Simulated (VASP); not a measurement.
A run of VASP 6.6.1:

The input INCAR:

```
PREC = Accurate ; ENCUT = 600
EDIFF = 1E-6 ; ISMEAR = 0
SIGMA = 0.02 ; LREAL = False
LASPH = True ; NELM = 120
ALGO = Normal ; ISIF = 2
LWAVE = False ; LCHARG = False
GGA = PS ; NBANDS = 28
GGA_COMPAT = False
```

File KPOINTS:

```
regular mesh
0
Gamma
  8 8 8
```

File POSCAR:

```
BaTiO3
1.0
    3.9701864714      0.0000000000      0.0000000000
    0.0000000000      3.9701864714      0.0000000000
    0.0000000000      0.0000000000      3.9701864714
Ba Ti O
1 1 3
Direct
    0.0000000000      0.0000000000      0.0000000000
    0.5000000000      0.5000000000      0.5000000000
    0.5000000000      0.5000000000      0.0000000000
    0.0000000000      0.5000000000      0.5000000000
    0.5000000000      0.0000000000      0.5000000000
```

Potentials or basis: VASP PAW PBE potentials, release 64 (Ba_sv, Ti_sv, O).

The run is started by

```sh
$ cat potpaw_PBE.64/Ba_sv/POTCAR potpaw_PBE.64/Ti_sv/POTCAR potpaw_PBE.64/O/POTCAR > POTCAR
$ mpirun -np 1 vasp_std > vasp.out
```

Hardware: 1 thread of Intel(R) Xeon(R) Processor (Emerald Rapids), on a shared host.

How long does it take, and how much memory?

It took 86 s on 1 thread of Intel(R) Xeon(R) Processor (Emerald Rapids) (shared host), peak memory 0.23 GiB. Counts: scf iterations 17, k points 35.
